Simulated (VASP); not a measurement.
# AlCo (rocksalt type) (Fm-3m) in VASP: a series of runs

Runs on AlCo (rocksalt type). Level: PBE. Tasks: single point.

Everything below comes from runs of VASP 6.6.1. Logs are shortened: lines on timing, memory, paths and dates and some standing lists are left out, and cuts for length are marked.

### 1 The cell of the first run

The structure is cubic, space group Fm-3m (No. 225). The conventional cell has a = 4.292 Å, b = 4.292 Å, c = 4.292 Å, α = 90.00°, β = 90.00°, γ = 90.00°. Co (site symmetry m-3m) has 6 Al at 2.15 Å within 2.8 Å. Within 2.8 Å of Al (site symmetry m-3m) lie 6 Co at 2.15 Å.

### 2 Single point, PBE (9.88 Å³/atom)

The input, INCAR:

```
SYSTEM = AlCo
ALGO = Normal
EDIFF = 1E-7
ENCUT = 520
GGA = PE
ISIF = 2
ISMEAR = -1
LASPH = .TRUE.
LCHARG = .FALSE.
LREAL = .FALSE.
LWAVE = .FALSE.
NBANDS = 13
NELM = 100
PREC = Accurate
SIGMA = 0.05
```

The input, KPOINTS:

```
k-points
0
G
  15 15 15
  0 0 0
```

The input, POSCAR:

```
AlCo
1.0
    0.0000000000      2.1460181168      2.1460181168
    2.1460181168      0.0000000000      2.1460181168
    2.1460181168      2.1460181168      0.0000000000
Co Al
1 1
Direct
    0.0000000000      0.0000000000      0.0000000000
    0.5000000000      0.5000000000      0.5000000000
```

Potentials or basis: VASP PAW PBE potentials, release 64 (Co, Al).

On the command line:

```console
$ cat potpaw_PBE.64/Co/POTCAR potpaw_PBE.64/Al/POTCAR > POTCAR
$ mpirun -np 1 vasp_std > vasp.out
```

OUTCAR:

```text
SYSTEM = AlCo
   EDIFF = 1E-7
   ENCUT = 520
   GGA = PE
   ISIF = 2
   ISMEAR = -1
   LASPH = .TRUE.
   LREAL = .FALSE.
   NELM = 100
   PREC = Accurate

 ion  position               nearest neighbor table
   1  0.000  0.000  0.000-   2 2.15   2 2.15   2 2.15   2 2.15   2 2.15   2 2.15
   2  0.500  0.500  0.500-   1 2.15   1 2.15   1 2.15   1 2.15   1 2.15   1 2.15

  LATTYP: Found a face centered cubic cell.
 ALAT       =     4.2920362336

  Lattice vectors:

 A1 = (   0.0000000000,   2.1460181168,   2.1460181168)
 A2 = (   2.1460181168,   0.0000000000,   2.1460181168)
 A3 = (   2.1460181168,   2.1460181168,   0.0000000000)

Analysis of symmetry for initial positions (statically):
=====================================================================
 Subroutine PRICEL returns:
 Original cell was already a primitive cell.

 Routine SETGRP: Setting up the symmetry group for a
 face centered cubic supercell.

 Subroutine GETGRP returns: Found 48 space group operations
 (whereof 48 operations were pure point group operations)
 out of a pool of 48 trial point group operations.

The static configuration has the point symmetry O_h .

Analysis of symmetry for dynamics (positions and initial velocities):
=====================================================================
 Subroutine PRICEL returns:
 Original cell was already a primitive cell.

 Routine SETGRP: Setting up the symmetry group for a
 face centered cubic supercell.

 Subroutine GETGRP returns: Found 48 space group operations
 (whereof 48 operations were pure point group operations)
 out of a pool of 48 trial point group operations.

The dynamic configuration has the point symmetry O_h .

 Subroutine INISYM returns: Found 48 space group operations
 (whereof 48 operations are pure point group operations),
 and found     1 'primitive' translations

----------------------------------------------------------------------------------------

                                     Primitive cell

  volume of cell :      19.7665

  direct lattice vectors                    reciprocal lattice vectors
     0.000000000  2.146018117  2.146018117    -0.232989645  0.232989645  0.232989645
     2.146018117  0.000000000  2.146018117     0.232989645 -0.232989645  0.232989645
     2.146018117  2.146018117  0.000000000     0.232989645  0.232989645 -0.232989645

  length of vectors
     3.034927926  3.034927926  3.034927926     0.403549903  0.403549903  0.403549903

  position of ions in fractional coordinates (direct lattice)
     0.000000000  0.000000000  0.000000000
     0.500000000  0.500000000  0.500000000

  ion indices of the primitive-cell ions
   primitive index   ion index
                 1           1
                 2           2

----------------------------------------------------------------------------------------

 KPOINTS: k-points

Automatic generation of k-mesh.
 Grid dimensions read from file:
 generate k-points for:   15   15   15

 Generating k-lattice:

  Cartesian coordinates                     Fractional coordinates (reciprocal lattice)
    -0.015532643  0.015532643  0.015532643     0.066666667  0.000000000  0.000000000
     0.015532643 -0.015532643  0.015532643     0.000000000  0.066666667  0.000000000
     0.015532643  0.015532643 -0.015532643     0.000000000  0.000000000  0.066666667

  Length of vectors
     0.026903327  0.026903327  0.026903327

  Shift w.r.t. Gamma in fractional coordinates (k-lattice)
     0.000000000  0.000000000  0.000000000

 Subroutine IBZKPT returns following result:
 ===========================================

 Found    120 irreducible k-points:

 Following reciprocal coordinates:
            Coordinates               Weight
  0.000000  0.000000  0.000000      1.000000
  0.066667  0.000000  0.000000      8.000000
  0.133333  0.000000  0.000000      8.000000
  0.200000  0.000000  0.000000      8.000000
  0.266667  0.000000  0.000000      8.000000
  0.333333  0.000000  0.000000      8.000000
[... 16 lines left out ...]
  0.133333  0.133333  0.000000      6.000000
  0.200000  0.133333  0.000000     24.000000
 [... further k-points ...]
   k-points           NKPTS =    120   k-points in BZ     NKDIM =    120   number of bands    NBANDS=     13
   number of dos      NEDOS =    301   number of ions     NIONS =      2
   total plane-waves  NPLWV =  13824
   dimension x,y,z NGX =    24 NGY =   24 NGZ =   24
   dimension x,y,z NGXF=    48 NGYF=   48 NGZF=   48
   ions per type =               1   1
   NGX,Y,Z   is equivalent  to a cutoff of  13.15, 13.15, 13.15 a.u.
   NGXF,Y,Z  is equivalent  to a cutoff of  26.29, 26.29, 26.29 a.u.
 SYSTEM =  AlCo
   PREC   = accura    normal or accurate (medium, high low for compatibility)
   ISTART =      0    job   : 0-new  1-cont  2-samecut
   ICHARG =      2    charge: 1-file 2-atom 10-const
   ISPIN  =      1    spin polarized calculation?
   LNONCOLLINEAR =      F non collinear calculations
   LSORBIT =      F    spin-orbit coupling
   LASPH  =      T    aspherical Exc in radial PAW
   ENCUT  =  520.0 eV  38.22 Ry    6.18 a.u.   5.64  5.64  5.64*2*pi/ulx,y,z
   NELM   =    100;   NELMIN=  2; NELMDL= -5     # of ELM steps
   EDIFF  = 0.1E-06   stopping-criterion for ELM
   LREAL  =      F    real-space projection
   EDIFFG = 0.1E-05   stopping-criterion for IOM
   NSW    =      0    number of steps for IOM
   IBRION =     -1    ionic relax: 0-MD 1-quasi-New 2-CG
   NFREE  =      0    steps in history (QN), initial steepest desc. (CG)
   ISIF   =      2    stress and relaxation
   ISYM   =      2    0-nonsym 1-usesym 2-fastsym
   POTIM  = 0.5000    time-step for ionic-motion
   TEBEG  =    0.0;   TEEND  =   0.0 temperature during run
   PSTRESS=    0.0 pullay stress
   NELECT =      12.0000    total number of electrons
   NUPDOWN=      -1.0000    fix difference up-down
   EMIN   =  10.00;   EMAX   =-10.00  energy-range for DOS
   EFERMI =   0.00;   METHOD = LEGACY
   ISMEAR =    -1;   SIGMA  =   0.05  broadening in eV -4-tet -1-fermi 0-gaus
   EFERMI_NEDOS =   21; number of points for ismear=-14 and -15
   IALGO  =     38    algorithm
   IMIX   =      4    mixing-type and parameters
     AMIX     =   0.40;   BMIX     =  1.00
     AMIX_MAG =   1.60;   BMIX_MAG =  1.00
  volume/ion in A,a.u.               =       9.88        66.70
  Fermi-wavevector in a.u.,A,eV,Ry     =   1.386198  2.619534 26.144197  1.921544
  Thomas-Fermi vector in A             =   2.510536
   LORBIT       =      0    0 simple, 1 ext, 2 COOP (PROOUT), +10 PAW based schemes
   GGA     = PE    functional components
   LHFCALC =     F    Hartree Fock is set to
   AEXX    =    0.0000 exact exchange contribution
   IVDW    =     0    specifies the selected vdW correction
   LEPSILON=     F    determine dielectric tensor
   LRPA    =     F    only Hartree local field effects (RPA)
 non-spin polarized calculation
  energy-cutoff  :      520.00
  volume of cell :       19.77
 maximum number of plane-waves:       547
   NGX = 11   NGY = 11   NGZ = 11

 number of electron      12.0000006 magnetization

 Free energy of the ion-electron system (eV)
  ---------------------------------------------------
  ext. energy  EPLUGINS =         0.00000000
  ---------------------------------------------------
  free energy    TOTEN  =        -8.92371055 eV

  energy without entropy =       -8.91760823  energy(sigma->0) =       -8.92065939

 E-fermi :  12.9684     XC(G=0): -12.9666

 val. band max:       12.9557776057   @ k =  -0.4000   0.3333   0.0667
 cond. band min:      12.9855707675   @ k =  -0.4000   0.4000   0.0000
 fundamental gap:      0.0297931617
 Fermi energy:        12.9684135969

 k-point     1 :       0.0000    0.0000    0.0000
  band No.  band energies     occupation
      1       0.8253      2.00000
      2      10.3979      2.00000
      3      10.3979      2.00000
      4      10.3979      2.00000
      5      10.7539      2.00000
      6      10.7539      2.00000
      7      22.8147      0.00000
      8      22.8147      0.00000
      9      22.8147      0.00000
     10      25.3230      0.00000
     11      26.0624      0.00000
     12      26.0624      0.00000
     13      26.0624      0.00000

 k-point     2 :       0.0667    0.0000    0.0000
  band No.  band energies     occupation
      1       0.9386      2.00000
      2      10.3307      2.00000
      3      10.4290      2.00000
      4      10.4290      2.00000
      5      10.7409      2.00000
      6      10.7409      2.00000
      7      21.9517      0.00000
      8      22.7475      0.00000
      9      22.7475      0.00000
     10      24.7386      0.00000
     11      26.2445      0.00000
     12      26.2445      0.00000
     13      27.4361      0.00000

 k-point     3 :       0.1333    0.0000    0.0000
  band No.  band energies     occupation
      1       1.2760      2.00000
      2      10.1347      2.00000
      3      10.4575      2.00000
      4      10.4575      2.00000
      5      10.7696      2.00000
      6      10.7696      2.00000
      7      20.1567      0.00000
      8      22.5762      0.00000
      9      22.5762      0.00000
     10      24.5308      0.00000
     11      26.6733      0.00000
     12      26.6733      0.00000
     13      29.0316      0.00000
[... 305 lines left out ...]
 k-point    23 :       0.1333    0.1333    0.0000
  band No.  band energies     occupation
      1       1.4244      2.00000
      2      10.0789      2.00000
      3      10.4653      2.00000
      4      10.5793      2.00000
      5      10.5793      2.00000
      6      10.8589      2.00000
      7      20.9887      0.00000
      8      20.9887      0.00000
      9      22.7136      0.00000
     10      23.2648      0.00000
     11      26.2622      0.00000
     12      27.7616      0.00000
     13      27.7616      0.00000

 k-point    24 :       0.2000    0.1333    0.0000
  band No.  band energies     occupation
      1       1.8286      2.00000
      2       9.8825      2.00000
      3      10.2871      2.00000
      4      10.6112      2.00000
      5      10.7338      2.00000
      6      10.9803      2.00000
      7      19.5805      0.00000
      8      20.3936      0.00000
      9      22.7721      0.00000
     10      23.5396      0.00000
     11      24.7076      0.00000
     12      28.0471      0.00000
     13      28.3297      0.00000

 [... further k-points ...]

------------------------ aborting loop because EDIFF is reached ----------------------------------------

  FORCE on cell =-STRESS in cart. coord.  units (eV):
  Direction    XX          YY          ZZ          XY          YZ          ZX
  --------------------------------------------------------------------------------------
  -------------------------------------------------------------------------------------
  Total        9.6400285      9.6400285      9.6400285      0.0000000      0.0000000     -0.0000000
  in kB      781.3736325    781.3736325    781.3736325      0.0000000      0.0000000     -0.0000000
  external PRESSURE =     781.3736325 kB  Pullay stress =       0.0000000 kB

 VOLUME and BASIS-vectors are now :
 -----------------------------------------------------------------------------
  energy-cutoff  :      520.00
  volume of cell :       19.77
      direct lattice vectors                 reciprocal lattice vectors
     0.000000000  2.146018117  2.146018117    -0.232989645  0.232989645  0.232989645
     2.146018117  0.000000000  2.146018117     0.232989645 -0.232989645  0.232989645
     2.146018117  2.146018117  0.000000000     0.232989645  0.232989645 -0.232989645

 POSITION                                       TOTAL-FORCE (eV/Angst)
 -----------------------------------------------------------------------------------
      0.00000      0.00000      0.00000         0.000000      0.000000     -0.000000
      2.14602      2.14602      2.14602         0.000000      0.000000      0.000000
 -----------------------------------------------------------------------------------
    total drift:                                0.000000     -0.000000     -0.000000

  FREE ENERGIE OF THE ION-ELECTRON SYSTEM (eV)
  ---------------------------------------------------
  free  energy   TOTEN  =        -8.9237105535 eV

  energy  without entropy=       -8.9176082260  energy(sigma->0) =       -8.92065939
```

Run time: 56 s. Hardware: 1 thread of Intel Xeon 8259CL, shared host; peak memory 0.16 GiB.

Results:

| Property | Result |
| --- | --- |
| Free energy | -8.9237 eV |
| Pressure | 78.1 GPa |
| Band gap on the k mesh | zero (bands 6 and 7 overlap by 0.13 eV) |

Levels at points of the mesh, in eV from the Fermi level:
```
           k point  band 4  band 5  band 6  band 7  band 8  band 9
(0.00, 0.00, 0.00)   -2.57   -2.21   -2.21    9.85    9.85    9.85
```

Caveat: the cell stands under pressure; the run has no spin polarisation. Spin polarisation is off, so any magnetic state and its effect on volume and gap are missing.

(Continued in part 2 of 2.)
